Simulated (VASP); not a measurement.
A run of VASP 6.6.1 is set up as follows.

File INCAR:

```
SYSTEM = CuI
PREC = Accurate
ENCUT = 600
EDIFF = 1E-6
ISMEAR = 0
SIGMA = 0.1
LREAL = .False.
LASPH = .True.
NELM = 120
ALGO = Normal
ISIF = 2
LWAVE = .False.
LCHARG = .True.
GGA = PE
IVDW = 12
LELF = .True.
LVHAR = .True.
NBANDS = 16
GGA_COMPAT = .False.
```

File KPOINTS:

```
regular mesh
0
Gamma
  6 6 6
  0 0 0
```

Contents of POSCAR:

```
CuI
1.0
    0.0000000000      3.0315000000      3.0315000000
    3.0315000000      0.0000000000      3.0315000000
    3.0315000000      3.0315000000      0.0000000000
Cu I
1 1
Direct
    0.2500000000      0.2500000000      0.2500000000
    0.0000000000      0.0000000000      0.0000000000
```

Potentials or basis: VASP PAW PBE potentials, release 64 (Cu, I).

The run is started by

```bash
$ cat potpaw_PBE.64/Cu/POTCAR potpaw_PBE.64/I/POTCAR > POTCAR
$ mpirun -np 1 vasp_std > vasp.out
```

(1) What does it give for the dispersion energy per atom?

(2) What does it give for the band gap on the k mesh?

(3) Estimate the pressure.

Answers

(1) -0.342 eV.

(2) 1.14 eV.

(3) -1.9 GPa.

Caveat: spin-orbit coupling is left out, which moves the levels of the heavy elements.

The PBE+D3(BJ) single point behind this (2 atoms in its input) took 24 s of wall time on one MPI rank of Intel Xeon (Emerald Rapids). The host was shared, so the time is rough.
